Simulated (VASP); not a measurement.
# Li2Rh (P1) in VASP: relaxation of cell and atoms with PBE

Aim: the relaxation of cell and atoms of Li2Rh with PBE.

Everything below comes from runs of VASP 6.6.1. Logs are shortened: lines on timing, memory, paths and dates and some standing lists are left out, and cuts for length are marked.

**1. The cell of the first run**

The typed cell holds 6 atoms: a = 2.696 Å, b = 4.808 Å, c = 7.098 Å, α = 89.07°, β = 89.19°, γ = 86.97°.

**2. Relaxation of cell and atoms, PBE**

The input, INCAR:

```
ALGO = Normal
EDIFF = 1E-6
EDIFFG = -0.025
ENCUT = 600
GGA = PE
IBRION = 2
ISIF = 3
ISMEAR = 0
LASPH = True
LCHARG = False
LREAL = False
LWAVE = False
NELM = 100
NSW = 80
PREC = Accurate
SIGMA = 0.2
```

The input, KPOINTS:

```
k-points
0
Gamma
  8 6 4
```

The input, POSCAR:

```
Li2Rh
1.0
    2.6950278768      0.0723277413      0.0192076097
    0.1252753226      4.8067088575      0.0387046986
    0.0485493833      0.0564824410      7.0979167517
Li Rh
4 2
Direct
    1.0073679284      0.3252041837      0.2834763426
    0.4948716336      0.8249800153      0.3004659880
    0.4790229565      0.1718853717      0.6946182016
   -0.0072585830      0.6752430656      0.7359328377
    0.0458831166     -0.0018360365     -0.0056168896
    0.4801129480      0.5045234003      0.9911235195
```

Potentials or basis: VASP PAW PBE potentials, release 64 (Li_sv, Rh_pv).

Command:

```
> cat potpaw_PBE.64/Li_sv/POTCAR potpaw_PBE.64/Rh_pv/POTCAR > POTCAR
> mpirun -np 1 vasp_std > vasp.out
```

OUTCAR:

```text
EDIFF = 1E-6
   EDIFFG = -0.025
   ENCUT = 600
   GGA = PE
   IBRION = 2
   ISIF = 3
   ISMEAR = 0
   LASPH = True
   LREAL = False
   NELM = 100
   NSW = 80
   PREC = Accurate

 ion  position               nearest neighbor table
   1  0.007  0.325  0.283-   6 2.58   5 2.60   6 2.64
   2  0.495  0.825  0.300-   5 2.61   6 2.70   5 2.76
   3  0.479  0.172  0.695-   5 2.56   6 2.66   5 2.73
   4  0.993  0.675  0.736-   6 2.36   6 2.42   5 2.43
   5  0.046  0.998  0.994-   4 2.43   3 2.56   6 2.59   1 2.60   2 2.61   3 2.73   6 2.76   2 2.76
                             6 2.80   6 2.89
   6  0.480  0.505  0.991-   4 2.36   4 2.42   1 2.58   5 2.59   1 2.64   3 2.66   2 2.70   5 2.76
                             5 2.80   5 2.89

  LATTYP: Found a triclinic cell.
 ALAT       =     2.6960666704
 B/A-ratio  =     2.8030697414
 C/A-ratio  =     1.7835229772
 COS(alpha) =     0.0036798650
 COS(beta)  =     0.0529173726
 COS(gamma) =     0.3434382286

  Lattice vectors:

 A1 = (   2.6950278768,   0.0723277413,   0.0192076097)
 A2 = (   2.6464784935,   0.0158453003,  -7.0787091420)
 A3 = (   0.1252753226,   4.8067088575,   0.0387046986)

Analysis of symmetry for initial positions (statically):
=====================================================================
 Subroutine PRICEL returns:
 Original cell was already a primitive cell.

 Routine SETGRP: Setting up the symmetry group for a
 triclinic supercell.

 Subroutine GETGRP returns: Found  1 space group operations
 (whereof  1 operations were pure point group operations)
 out of a pool of  2 trial point group operations.

The static configuration has the point symmetry C_1 .

Analysis of symmetry for dynamics (positions and initial velocities):
=====================================================================
 Subroutine PRICEL returns:
 Original cell was already a primitive cell.

 Routine SETGRP: Setting up the symmetry group for a
 triclinic supercell.

 Subroutine GETGRP returns: Found  1 space group operations
 (whereof  1 operations were pure point group operations)
 out of a pool of  2 trial point group operations.

The dynamic configuration has the point symmetry C_1 .

 Subroutine INISYM returns: Found  1 space group operations
 (whereof  1 operations are pure point group operations),
 and found     1 'primitive' translations

----------------------------------------------------------------------------------------

                                     Primitive cell

  volume of cell :      91.8735

  direct lattice vectors                    reciprocal lattice vectors
     2.695027877  0.072327741  0.019207610     0.371330426 -0.009658003 -0.002463026
     0.125275323  4.806708858  0.038704699    -0.005576051  0.208200917 -0.001618641
     0.048549383  0.056482441  7.097916752    -0.000974448 -0.001109177  0.140901900

  length of vectors
     2.696066670  4.808496855  7.098307511     0.371464169  0.208281862  0.140909635

  position of ions in fractional coordinates (direct lattice)
     0.007367928  0.325204184  0.283476343
     0.494871634  0.824980015  0.300465988
     0.479022957  0.171885372  0.694618202
     0.992741417  0.675243066  0.735932838
     0.045883117  0.998163963  0.994383110
     0.480112948  0.504523400  0.991123520

  ion indices of the primitive-cell ions
   primitive index   ion index
                 1           1
                 2           2
                 3           3
                 4           4
                 5           5
                 6           6

----------------------------------------------------------------------------------------

 KPOINTS: k-points

Automatic generation of k-mesh.
 Grid dimensions read from file:
 generate k-points for:    8    6    4

 Generating k-lattice:

  Cartesian coordinates                     Fractional coordinates (reciprocal lattice)
     0.046416303 -0.001207250 -0.000307878     0.125000000 -0.000000000 -0.000000000
    -0.000929342  0.034700153 -0.000269774     0.000000000  0.166666667  0.000000000
    -0.000243612 -0.000277294  0.035225475     0.000000000  0.000000000  0.250000000

  Length of vectors
     0.046433021  0.034713644  0.035227409

  Shift w.r.t. Gamma in fractional coordinates (k-lattice)
     0.000000000  0.000000000  0.000000000

 Subroutine IBZKPT returns following result:
 ===========================================

 Found    100 irreducible k-points:

 Following reciprocal coordinates:
            Coordinates               Weight
  0.000000  0.000000  0.000000      1.000000
  0.125000 -0.000000 -0.000000      2.000000
  0.250000 -0.000000 -0.000000      2.000000
  0.375000 -0.000000 -0.000000      2.000000
  0.500000 -0.000000 -0.000000      1.000000
 -0.000000  0.166667 -0.000000      2.000000
[... 16 lines left out ...]
  0.125000  0.500000  0.000000      2.000000
  0.250000  0.500000 -0.000000      2.000000
 [... further k-points ...]
   k-points           NKPTS =    100   k-points in BZ     NKDIM =    100   number of bands    NBANDS=     25
   number of dos      NEDOS =    301   number of ions     NIONS =      6
   total plane-waves  NPLWV =  57600
   dimension x,y,z NGX =    24 NGY =   40 NGZ =   60
   dimension x,y,z NGXF=    48 NGYF=   80 NGZF=  120
   ions per type =               4   2
   NGX,Y,Z   is equivalent  to a cutoff of  14.80, 13.83, 14.05 a.u.
   NGXF,Y,Z  is equivalent  to a cutoff of  29.60, 27.66, 28.10 a.u.
 SYSTEM =  unknown system
   PREC   = accura    normal or accurate (medium, high low for compatibility)
   ISTART =      0    job   : 0-new  1-cont  2-samecut
   ICHARG =      2    charge: 1-file 2-atom 10-const
   ISPIN  =      1    spin polarized calculation?
   LNONCOLLINEAR =      F non collinear calculations
   LSORBIT =      F    spin-orbit coupling
   LASPH  =      T    aspherical Exc in radial PAW
   ENCUT  =  600.0 eV  44.10 Ry    6.64 a.u.   5.38  9.60 14.18*2*pi/ulx,y,z
   NELM   =    100;   NELMIN=  2; NELMDL= -5     # of ELM steps
   EDIFF  = 0.1E-05   stopping-criterion for ELM
   LREAL  =      F    real-space projection
   EDIFFG = -.3E-01   stopping-criterion for IOM
   NSW    =     80    number of steps for IOM
   IBRION =      2    ionic relax: 0-MD 1-quasi-New 2-CG
   NFREE  =      1    steps in history (QN), initial steepest desc. (CG)
   ISIF   =      3    stress and relaxation
   ISYM   =      2    0-nonsym 1-usesym 2-fastsym
   POTIM  = 0.5000    time-step for ionic-motion
   TEBEG  =    0.0;   TEEND  =   0.0 temperature during run
   PSTRESS=    0.0 pullay stress
   NELECT =      42.0000    total number of electrons
   NUPDOWN=      -1.0000    fix difference up-down
   EMIN   =  10.00;   EMAX   =-10.00  energy-range for DOS
   EFERMI =   0.00;   METHOD = LEGACY
   ISMEAR =     0;   SIGMA  =   0.20  broadening in eV -4-tet -1-fermi 0-gaus
   EFERMI_NEDOS =   21; number of points for ismear=-14 and -15
   IALGO  =     38    algorithm
   IMIX   =      4    mixing-type and parameters
     AMIX     =   0.40;   BMIX     =  1.00
     AMIX_MAG =   1.60;   BMIX_MAG =  1.00
  volume/ion in A,a.u.               =      15.31       103.33
  Fermi-wavevector in a.u.,A,eV,Ry     =   1.261134  2.383197 21.639499  1.590458
  Thomas-Fermi vector in A             =   2.394608
   LORBIT       =      0    0 simple, 1 ext, 2 COOP (PROOUT), +10 PAW based schemes
   GGA     = PE    functional components
   LHFCALC =     F    Hartree Fock is set to
   AEXX    =    0.0000 exact exchange contribution
   IVDW    =     0    specifies the selected vdW correction
   LEPSILON=     F    determine dielectric tensor
   LRPA    =     F    only Hartree local field effects (RPA)
 conjugate gradient relaxation of ions
 non-spin polarized calculation
 Gauss-broadening in eV      SIGMA  =   0.20
  energy-cutoff  :      600.00
  volume of cell :       91.87
 maximum number of plane-waves:      3094
 NGX is ok and might be reduce to    24
   NGX = 11   NGY = 19   NGZ = 29

--------------------------------------- Ionic step        1  -------------------------------------------

 number of electron      41.9999989 magnetization

 Free energy of the ion-electron system (eV)
  ---------------------------------------------------
  ext. energy  EPLUGINS =         0.00000000
  ---------------------------------------------------
  free energy    TOTEN  =       -22.68442975 eV

  energy without entropy =      -22.60307677  energy(sigma->0) =      -22.64375326

------------------------ aborting loop because EDIFF is reached ----------------------------------------

  FORCE on cell =-STRESS in cart. coord.  units (eV):
  Direction    XX          YY          ZZ          XY          YZ          ZX
  --------------------------------------------------------------------------------------
  -------------------------------------------------------------------------------------
  Total        1.1577896     -0.1943937     -0.2251978     -1.1677906     -0.3862878      0.2965026
  in kB       20.1906297     -3.3900212     -3.9272124    -20.3650365     -6.7364522      5.1706932
  external PRESSURE =       4.2911321 kB  Pullay stress =       0.0000000 kB
[... 101 lines left out ...]
  FREE ENERGIE OF THE ION-ELECTRON SYSTEM (eV)
  ---------------------------------------------------
  free  energy   TOTEN  =       -22.8551171729 eV

  energy  without entropy=      -22.7689735834  energy(sigma->0) =      -22.81204538

[... ionic steps 4 to 12 ...]

--------------------------------------- Ionic step       13  -------------------------------------------

 number of electron      42.0000003 magnetization

------------------------ aborting loop because EDIFF is reached ----------------------------------------
[... 75 lines left out ...]
--------------------------------------- Ionic step       15  -------------------------------------------

 number of electron      42.0000001 magnetization

 Free energy of the ion-electron system (eV)
  ---------------------------------------------------
  ext. energy  EPLUGINS =         0.00000000
  ---------------------------------------------------
  free energy    TOTEN  =       -22.94308560 eV

  energy without entropy =      -22.85428996  energy(sigma->0) =      -22.89868778

 E-fermi :   4.3237     XC(G=0):  -9.7176

 val. band max:        4.3225240272   @ k =   0.0000  -0.3333   0.2500
 cond. band min:       4.3373935024   @ k =  -0.1250   0.1667   0.5000
 fundamental gap:      0.0148694751
 Fermi energy:         4.3236691888

 k-point     1 :       0.0000    0.0000    0.0000
  band No.  band energies     occupation
      1     -41.7808      2.00000
      2     -41.4654      2.00000
      3     -41.4090      2.00000
      4     -41.4072      2.00000
      5     -41.3632      2.00000
      6     -41.3576      2.00000
[... 661 lines left out ...]
     24       5.5420      0.00000
     25       6.3230      0.00000

 [... further k-points ...]

------------------------ aborting loop because EDIFF is reached ----------------------------------------

  FORCE on cell =-STRESS in cart. coord.  units (eV):
  Direction    XX          YY          ZZ          XY          YZ          ZX
  --------------------------------------------------------------------------------------
  -------------------------------------------------------------------------------------
  Total       -0.0814321     -0.0820232      0.0127192     -0.0069514      0.0073972     -0.0171680
  in kB       -1.4801642     -1.4909071      0.2311934     -0.1263534      0.1344559     -0.3120570
  external PRESSURE =      -0.9132927 kB  Pullay stress =       0.0000000 kB
[... 21 lines left out ...]
  FREE ENERGIE OF THE ION-ELECTRON SYSTEM (eV)
  ---------------------------------------------------
  free  energy   TOTEN  =       -22.9430855998 eV

  energy  without entropy=      -22.8542899638  energy(sigma->0) =      -22.89868778

 reached required accuracy - stopping structural energy minimisation
```

Wall time 46 min (1 thread of AMD EPYC 7R13 (Zen 3), shared host); peak memory 0.37 GiB.

What came out:

```yaml
Free_energy: -22.9431 eV
Relaxed_volume: 14.69 Å³/atom
Relaxed_cell: a = 2.714 Å, b = 4.736 Å, c = 6.856 Å, α = 89.68°, β = 90.08°, γ = 89.95°
Space_group_after_relaxing_to_0.05_Å: C2/m (No. 12)
Energy_gained_by_relaxing: 43.1 meV/atom
Ionic_steps: 15
Pressure_after_relaxing: -0.1 GPa
Largest_force_after_relaxing: 0.023 eV/Å
Band_gap_on_the_k_mesh: zero (band 21 reaches 5.99 eV, above the bottom of band 22 at 3.87 eV)
```

Forces in eV/Å, atoms in the order of the input:
```
Li   0.001  0.004 -0.005
Li   0.001  0.005  0.015
Li   0.009 -0.005  0.011
Li   0.010 -0.010  0.000
Rh  -0.019  0.011 -0.006
Rh  -0.002 -0.004 -0.015
```

Stress tensor (GPa, compression positive):
```
-0.15 -0.01 -0.03
-0.01 -0.15  0.01
-0.03  0.01  0.02
```

Step by step:
```
step  energy change (eV)  largest force (eV/Å)  pressure (GPa)  volume (Å³)
   1              0.0000                1.2300            0.43        91.87
   2             -0.1385                0.5501           -0.85        92.41
   3             -0.1707                0.2912           -1.42        92.84
   4             -0.1987                0.3304           -0.19        90.80
   5             -0.2092                0.3753            1.21        88.71
   6             -0.2296                0.2688            0.81        88.59
   7             -0.2461                0.2034            0.24        88.31
   8             -0.2461                0.1920            0.26        88.33
   9             -0.2517                0.1264           -0.14        88.67
  10             -0.2543                0.0618           -0.66        89.15
  11             -0.2571                0.0655           -0.03        88.28
  12             -0.2571                0.0663           -0.03        88.26
  13             -0.2580                0.0359            0.05        88.11
  14             -0.2584                0.0278            0.14        87.92
  15             -0.2587                0.0229           -0.09        88.14
```

Final structure:
```cif
data_structure
_symmetry_space_group_name_H-M 'P 1'
_symmetry_Int_Tables_number 1
_cell_length_a 2.7143
_cell_length_b 4.7364
_cell_length_c 6.8563
_cell_angle_alpha 89.679
_cell_angle_beta 90.082
_cell_angle_gamma 89.945
_cell_volume 88.14
loop_
_atom_site_label
_atom_site_type_symbol
_atom_site_fract_x
_atom_site_fract_y
_atom_site_fract_z
_atom_site_occupancy
Li1 Li 0.00225 0.32556 0.30187 1
Li2 Li 0.50329 0.82564 0.30085 1
Li3 Li 0.49527 0.17473 0.69817 1
Li4 Li 0.99404 0.67491 0.69874 1
Rh1 Rh 0.00345 0.99964 0.99996 1
Rh2 Rh 0.50170 0.49952 0.00040 1
```

Levels at points of the mesh, in eV from the Fermi level:
```csv
k point,band 19,band 20,band 21,band 22,band 23,band 24
"(0.00, 0.00, 0.00)",-1.01,-0.48,0.13,0.16,1.04,1.30
"(0.50, 0.00, 0.00)",-1.32,-1.31,1.67,1.67,2.90,2.92
"(0.00, 0.50, 0.00)",-0.46,-0.46,-0.26,-0.25,-0.17,-0.17
"(0.50, 0.50, 0.00)",0.94,0.98,1.32,1.33,2.41,2.44
"(0.00, 0.00, 0.50)",-0.48,0.13,0.16,0.47,0.52,1.30
"(0.50, 0.00, 0.50)",-1.31,-1.30,0.90,0.91,2.78,2.79
"(0.00, 0.50, 0.50)",-1.19,-1.19,-0.46,-0.46,-0.17,-0.17
"(0.50, 0.50, 0.50)",0.54,0.56,1.32,1.33,2.49,2.53
```

Caveat: the cutoff is under 1.25 times the usual one of these potentials, so pressure, stress and relaxed cells hold a basis-set (Pulay) error.
